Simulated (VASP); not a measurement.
# AlN in VASP: notebook

The runs below take AlN through single point, relaxation of the atoms, with HSE06, PBEsol.

Everything below comes from runs of VASP 6.6.1. Logs are shortened: lines on timing, memory, paths and dates and some standing lists are left out, and cuts for length are marked.

## Step 1: The cell of the first run

The cell holds a slab with vacuum, 2 atoms: a = 3.051 Å, b = 3.051 Å, c = 15.000 Å, α = 90.00°, β = 90.00°, γ = 120.00°.

## Step 2: Single point, HSE06

Input file POSCAR:

```
AlN
1.0
    3.0514380000      0.0000000000      0.0000000000
   -1.5257190000      2.6426230000      0.0000000000
    0.0000000000      0.0000000000     15.0000000000
Al N
1 1
Direct
    0.3333330000      0.6666670000      0.5000000000
    0.6666670000      0.3333330000      0.5000000000
```

Input file INCAR.step1:

```
SYSTEM = AlN
ALGO     = Normal         ! electronic algorithm
EDIFF    = 1E-5           ! SCF threshold, eV
ENCUT    = 520            ! plane-wave cutoff, eV
GGA      = PE             ! functional
GGA_COMPAT= .False.      
ISIF     = 2              ! what is computed and relaxed
ISMEAR   = -1             ! smearing method
LASPH    = .True.         ! aspherical terms in the spheres
LCHARG   = .False.        ! write CHGCAR
LREAL    = .False.        ! projectors in reciprocal space
LWAVE    = .True.         ! write WAVECAR
NBANDS   = 11             ! bands
NELM     = 120            ! most SCF steps
NELMDL   = -8           
PREC     = Accurate       ! precision mode
SIGMA    = 0.05           ! smearing width, eV
```

Input file INCAR.step2:

```
SYSTEM = AlN
ALGO     = Normal         ! electronic algorithm
EDIFF    = 1E-6           ! SCF threshold, eV
ENCUT    = 520            ! plane-wave cutoff, eV
GGA      = PE             ! functional
GGA_COMPAT= .False.      
HFSCREEN = 0.2079         ! screening, 1/A
ISIF     = 2              ! what is computed and relaxed
ISMEAR   = -1             ! smearing method
ISTART   = 1            
LASPH    = .True.         ! aspherical terms in the spheres
LCHARG   = .False.        ! write CHGCAR
LHFCALC  = .True.         ! exact exchange
LREAL    = .False.        ! projectors in reciprocal space
LWAVE    = .False.        ! write WAVECAR
NBANDS   = 11             ! bands
NELM     = 120            ! most SCF steps
PREC     = Accurate       ! precision mode
PRECFOCK = Normal       
SIGMA    = 0.05           ! smearing width, eV
```

Input file KPOINTS:

```
k-points
0
Gamma
  6 6 1
  0 0 0
```

Potentials or basis: VASP PAW PBE potentials, release 64 (Al, N).

On the command line:

```sh
$ cat potpaw_PBE.64/Al/POTCAR potpaw_PBE.64/N/POTCAR > POTCAR
$ cp INCAR.step1 INCAR
$ mpirun -np 1 vasp_std > vasp.out
$ cp INCAR.step2 INCAR
$ mpirun -np 1 vasp_std > vasp.out
```

OUTCAR:

```text
SYSTEM = AlN
   EDIFF = 1E-6
   ENCUT = 520
   GGA = PE
   HFSCREEN = 0.2079
   ISIF = 2
   ISMEAR = -1
   ISTART = 1
   LASPH = .True.
   LHFCALC = .True.
   LREAL = .False.
   NELM = 120
   PREC = Accurate
   PRECFOCK = Normal

 ion  position               nearest neighbor table
   1  0.333  0.667  0.500-   2 1.76   2 1.76   2 1.76
   2  0.667  0.333  0.500-   1 1.76   1 1.76   1 1.76

  LATTYP: Found a hexagonal cell.
 ALAT       =     3.0514380000
 C/A-ratio  =     4.9157151481

  Lattice vectors:

 A1 = (   3.0514380000,   0.0000000000,   0.0000000000)
 A2 = (  -1.5257190000,   2.6426230000,   0.0000000000)
 A3 = (   0.0000000000,   0.0000000000,  15.0000000000)

Analysis of symmetry for initial positions (statically):
=====================================================================
 Subroutine PRICEL returns:
 Original cell was already a primitive cell.

 Routine SETGRP: Setting up the symmetry group for a
 hexagonal supercell.

 Subroutine GETGRP returns: Found 12 space group operations
 (whereof 12 operations were pure point group operations)
 out of a pool of 24 trial point group operations.

The static configuration has the point symmetry D_3h.

Analysis of symmetry for dynamics (positions and initial velocities):
=====================================================================
 Subroutine PRICEL returns:
 Original cell was already a primitive cell.

 Routine SETGRP: Setting up the symmetry group for a
 hexagonal supercell.

 Subroutine GETGRP returns: Found 12 space group operations
 (whereof 12 operations were pure point group operations)
 out of a pool of 24 trial point group operations.

The dynamic configuration has the point symmetry D_3h.

 Subroutine INISYM returns: Found 12 space group operations
 (whereof 12 operations are pure point group operations),
 and found     1 'primitive' translations

----------------------------------------------------------------------------------------

                                     Primitive cell

  volume of cell :     120.9570

  direct lattice vectors                    reciprocal lattice vectors
     3.051438000  0.000000000  0.000000000     0.327714343  0.189205952  0.000000000
    -1.525719000  2.642623000  0.000000000     0.000000000  0.378411904  0.000000000
     0.000000000  0.000000000 15.000000000     0.000000000  0.000000000  0.066666667

  length of vectors
     3.051438000  3.051438151 15.000000000     0.378411922  0.378411904  0.066666667

  position of ions in fractional coordinates (direct lattice)
     0.333333000  0.666667000  0.500000000
     0.666667000  0.333333000  0.500000000

  ion indices of the primitive-cell ions
   primitive index   ion index
                 1           1
                 2           2

----------------------------------------------------------------------------------------

 KPOINTS: k-points

Automatic generation of k-mesh.
 Grid dimensions read from file:
 generate k-points for:    6    6    1

 Generating k-lattice:

  Cartesian coordinates                     Fractional coordinates (reciprocal lattice)
     0.054619057  0.031534325  0.000000000     0.166666667 -0.000000000  0.000000000
     0.000000000  0.063068651  0.000000000     0.000000000  0.166666667  0.000000000
     0.000000000  0.000000000  0.066666667     0.000000000  0.000000000  1.000000000

  Length of vectors
     0.063068654  0.063068651  0.066666667

  Shift w.r.t. Gamma in fractional coordinates (k-lattice)
     0.000000000  0.000000000  0.000000000

 Subroutine IBZKPT returns following result:
 ===========================================

 Found      7 irreducible k-points:

 Following reciprocal coordinates:
            Coordinates               Weight
  0.000000  0.000000  0.000000      1.000000
  0.166667  0.000000  0.000000      6.000000
  0.333333  0.000000  0.000000      6.000000
  0.500000  0.000000  0.000000      3.000000
  0.166667  0.166667  0.000000      6.000000
  0.333333  0.166667  0.000000     12.000000
  0.333333  0.333333  0.000000      2.000000
   k-points           NKPTS =      7   k-points in BZ     NKDIM =     36   number of bands    NBANDS=     11
   number of dos      NEDOS =    301   number of ions     NIONS =      2
   total plane-waves  NPLWV =  64512
   dimension x,y,z NGX =    24 NGY =   24 NGZ =  112
   dimension x,y,z NGXF=    48 NGYF=   48 NGZF=  224
   ions per type =               1   1
   NGX,Y,Z   is equivalent  to a cutoff of  13.08, 13.08, 12.41 a.u.
   NGXF,Y,Z  is equivalent  to a cutoff of  26.15, 26.15, 24.83 a.u.
 SYSTEM =  AlN
   PREC   = accura    normal or accurate (medium, high low for compatibility)
   ISTART =      1    job   : 0-new  1-cont  2-samecut
   ICHARG =      0    charge: 1-file 2-atom 10-const
   ISPIN  =      1    spin polarized calculation?
   LNONCOLLINEAR =      F non collinear calculations
   LSORBIT =      F    spin-orbit coupling
   LASPH  =      T    aspherical Exc in radial PAW
   ENCUT  =  520.0 eV  38.22 Ry    6.18 a.u.   5.67  5.67 27.89*2*pi/ulx,y,z
   NELM   =    120;   NELMIN=  2; NELMDL=  0     # of ELM steps
   EDIFF  = 0.1E-05   stopping-criterion for ELM
   LREAL  =      F    real-space projection
   EDIFFG = 0.1E-04   stopping-criterion for IOM
   NSW    =      0    number of steps for IOM
   IBRION =     -1    ionic relax: 0-MD 1-quasi-New 2-CG
   NFREE  =      0    steps in history (QN), initial steepest desc. (CG)
   ISIF   =      2    stress and relaxation
   ISYM   =      3    0-nonsym 1-usesym 2-fastsym
   POTIM  = 0.5000    time-step for ionic-motion
   TEBEG  =    0.0;   TEEND  =   0.0 temperature during run
   PSTRESS=    0.0 pullay stress
   NELECT =       8.0000    total number of electrons
   NUPDOWN=      -1.0000    fix difference up-down
   EMIN   =  10.00;   EMAX   =-10.00  energy-range for DOS
   EFERMI =   0.00;   METHOD = LEGACY
   ISMEAR =    -1;   SIGMA  =   0.05  broadening in eV -4-tet -1-fermi 0-gaus
   EFERMI_NEDOS =   21; number of points for ismear=-14 and -15
   IALGO  =     38    algorithm
   IMIX   =      1    mixing-type and parameters
     AMIX     =   0.40;   BMIX     =  1.00
     AMIX_MAG =   1.60;   BMIX_MAG =  1.00
  volume/ion in A,a.u.               =      60.48       408.13
  Fermi-wavevector in a.u.,A,eV,Ry     =   0.662056  1.251104  5.963674  0.438318
  Thomas-Fermi vector in A             =   1.735007
   LORBIT       =      0    0 simple, 1 ext, 2 COOP (PROOUT), +10 PAW based schemes
   GGA     = PE    functional components
   LHFCALC =     T    Hartree Fock is set to
   PRECFOCK=normal    Normal, Fast or Accurate (Low or Medium for compatibility)
   ENCUT4O =  -1.0   cutoff for four orbital integrals eV
   NKREDX  =     1    reduce k-point grid by
   NKREDY  =     1    reduce k-point grid by
   NKREDZ  =     1    reduce k-point grid by
   AEXX    =    0.2500 exact exchange contribution
   HFSCREEN=    0.2079 screening length (either q_TF or 0.3 A-1)
   HFSCREENC=   0.2079 screening length for correlation (either q_TF or 0.3 A-1)
   ENCUTFOCK=  -1.0 apply spherical cutoff to Coloumb kernel
   IVDW    =     0    specifies the selected vdW correction
   LEPSILON=     F    determine dielectric tensor
   LRPA    =     F    only Hartree local field effects (RPA)
 non-spin polarized calculation
  energy-cutoff  :      520.00
  volume of cell :      120.96
 maximum number of plane-waves:      3274
 NGX is ok and might be reduce to    24
  NGX = 18; NGY = 18; NGZ = 90

 number of electron       7.9999997 magnetization

 Free energy of the ion-electron system (eV)
  ---------------------------------------------------
  ext. energy  EPLUGINS =         0.00000000
  ---------------------------------------------------
  free energy    TOTEN  =       -16.30357815 eV

  energy without entropy =      -16.30357815  energy(sigma->0) =      -16.30357815

 E-fermi :  -3.1359     XC(G=0):  -2.5721

 val. band max:       -4.1986767814   @ k =   0.3333   0.3333   0.0000
 cond. band min:      -0.0034997186   @ k =   0.0000   0.0000   0.0000
 fundamental gap:      4.1951770628
 Fermi energy:        -3.1358845391

 k-point     1 :       0.0000    0.0000    0.0000
  band No.  band energies     occupation
      1     -19.5295      2.00000
      2      -6.7731      2.00000
      3      -4.9403      2.00000
      4      -4.9403      2.00000
      5      -0.0035      0.00000
      6       1.6161      0.00000
      7       1.7168      0.00000
      8       3.7068      0.00000
      9       3.7907      0.00000
     10       6.5506      0.00000
     11       6.9269      0.00000

 k-point     2 :       0.1667    0.0000    0.0000
  band No.  band energies     occupation
      1     -19.1920      2.00000
      2      -6.3453      2.00000
      3      -6.3016      2.00000
      4      -5.1679      2.00000
      5       0.8025      0.00000
      6       2.1134      0.00000
      7       2.3554      0.00000
      8       4.1574      0.00000
      9       4.4483      0.00000
     10       6.9569      0.00000
     11       7.1856      0.00000

 k-point     3 :       0.3333    0.0000    0.0000
  band No.  band energies     occupation
      1     -18.3910      2.00000
      2      -8.5232      2.00000
      3      -5.5801      2.00000
      4      -5.2707      2.00000
      5       2.5320      0.00000
      6       2.9817      0.00000
      7       4.1052      0.00000
      8       4.8696      0.00000
      9       5.6018      0.00000
     10       6.9119      0.00000
     11       7.1960      0.00000

 k-point     4 :       0.5000    0.0000    0.0000
  band No.  band energies     occupation
      1     -17.8922      2.00000
      2      -9.5807      2.00000
      3      -5.7684      2.00000
      4      -4.5356      2.00000
      5       2.5776      0.00000
      6       3.7761      0.00000
      7       5.6713      0.00000
      8       6.6450      0.00000
      9       6.7098      0.00000
     10       7.1352      0.00000
     11       7.7739      0.00000

 k-point     5 :       0.1667    0.1667    0.0000
  band No.  band energies     occupation
      1     -18.6152      2.00000
      2      -7.7499      2.00000
      3      -5.8534      2.00000
      4      -5.5828      2.00000
      5       2.0860      0.00000
      6       2.8894      0.00000
      7       3.5718      0.00000
      8       4.6877      0.00000
      9       5.7188      0.00000
     10       7.0491      0.00000
     11       7.1516      0.00000

 k-point     6 :       0.3333    0.1667    0.0000
  band No.  band energies     occupation
      1     -17.9151      2.00000
      2      -9.0369      2.00000
      3      -6.6535      2.00000
      4      -4.5801      2.00000
      5       3.0373      0.00000
      6       4.1670      0.00000
      7       5.7747      0.00000
      8       6.1177      0.00000
      9       6.3079      0.00000
     10       7.3941      0.00000
     11       7.8258      0.00000

 k-point     7 :       0.3333    0.3333    0.0000
  band No.  band energies     occupation
      1     -17.6636      2.00000
      2      -8.3483      2.00000
      3      -8.2762      2.00000
      4      -4.1987      2.00000
      5       3.4911      0.00000
      6       5.5215      0.00000
      7       5.8351      0.00000
      8       6.7986      0.00000
      9       7.8229      0.00000
     10       8.5954      0.00000
     11       8.7028      0.00000

------------------------ aborting loop because EDIFF is reached ----------------------------------------

  FORCE on cell =-STRESS in cart. coord.  units (eV):
  Direction    XX          YY          ZZ          XY          YZ          ZX
  --------------------------------------------------------------------------------------
  -------------------------------------------------------------------------------------
  Total        1.9985559      1.9985561      0.0094212      0.0000000     -0.0000000     -0.0000000
  in kB       26.4725547     26.4725582      0.1247920      0.0000000     -0.0000000     -0.0000000
  external PRESSURE =      17.6899683 kB  Pullay stress =       0.0000000 kB

 VOLUME and BASIS-vectors are now :
 -----------------------------------------------------------------------------
  energy-cutoff  :      520.00
  volume of cell :      120.96
      direct lattice vectors                 reciprocal lattice vectors
     3.051438000  0.000000000  0.000000000     0.327714343  0.189205952  0.000000000
    -1.525719000  2.642623000  0.000000000     0.000000000  0.378411904  0.000000000
     0.000000000  0.000000000 15.000000000     0.000000000  0.000000000  0.066666667

 POSITION                                       TOTAL-FORCE (eV/Angst)
 -----------------------------------------------------------------------------------
     -0.00000      1.76175      7.50000         0.000000      0.000000      0.000000
      1.52572      0.88087      7.50000        -0.000000      0.000000      0.000000
 -----------------------------------------------------------------------------------
    total drift:                               -0.001233      0.000658      0.000000

  FREE ENERGIE OF THE ION-ELECTRON SYSTEM (eV)
  ---------------------------------------------------
  free  energy   TOTEN  =       -16.3035781476 eV

  energy  without entropy=      -16.3035781476  energy(sigma->0) =      -16.30357815
```

Run time: 4 min. Hardware: 1 thread of Intel Xeon 8259CL, shared host; peak memory 0.34 GiB.

Results:

```
Free energy            : -16.3036 eV
Band gap on the k mesh : 4.20 eV (least direct gap 4.94 eV)
```

Caveat: the PAW data sets were made with another functional, which shifts forces and pressure a little.

## Step 3: Relaxation of the atoms, PBEsol

Input file INCAR:

```
SYSTEM = AlN
PREC = Accurate
ENCUT = 520
EDIFF = 1E-7
ISMEAR = -1
SIGMA = 0.05
LREAL = .False.
LASPH = .True.
NELM = 120
ALGO = Normal
ISIF = 2
LWAVE = .False.
LCHARG = .False.
GGA = PS
IBRION = 2
NSW = 100
EDIFFG = -0.03
GGA_COMPAT = .False.
NELMIN = 4
NELMDL = -8
```

Input file KPOINTS:

```
Automatic mesh
0
Gamma
  9 9 1
  0 0 0
```

POSCAR is that of step 2.

Potentials or basis: VASP PAW PBE potentials, release 64 (Al, N).

On the command line:

```sh
$ cat potpaw_PBE.64/Al/POTCAR potpaw_PBE.64/N/POTCAR > POTCAR
$ mpirun -np 1 vasp_std > vasp.out
```

It took 39 s on 1 thread of Intel Xeon 8259CL, shared host; peak memory 0.23 GiB.

Results (log left out):

| Property | Result |
| --- | --- |
| Free energy | -14.4044 eV |
| Band gap on the k mesh | 3.15 eV (least direct gap 3.76 eV) |

Final structure:
```yaml
crystal:
  lattice:
    - [3.05144, 0.00000, 0.00000]
    - [-1.52572, 2.64262, 0.00000]
    - [0.00000, 0.00000, 15.00000]
  atoms:
    - { symbol: Al, position: [0.33333, 0.66667, 0.50000] }
    - { symbol: N, position: [0.66667, 0.33333, 0.50000] }
```

Levels at points of the mesh, in eV from the valence-band top:
```tsv
k point	band 1	band 2	band 3	band 4	band 5	band 6	band 7	band 8
(0.00, 0.00, 0.00)	-13.82	-2.42	-0.61	-0.61	3.15	5.13	5.53	7.17
```

Caveat: the relaxation stopped at its first step, so nothing moved; the PAW data sets were made with another functional, which shifts forces and pressure a little.
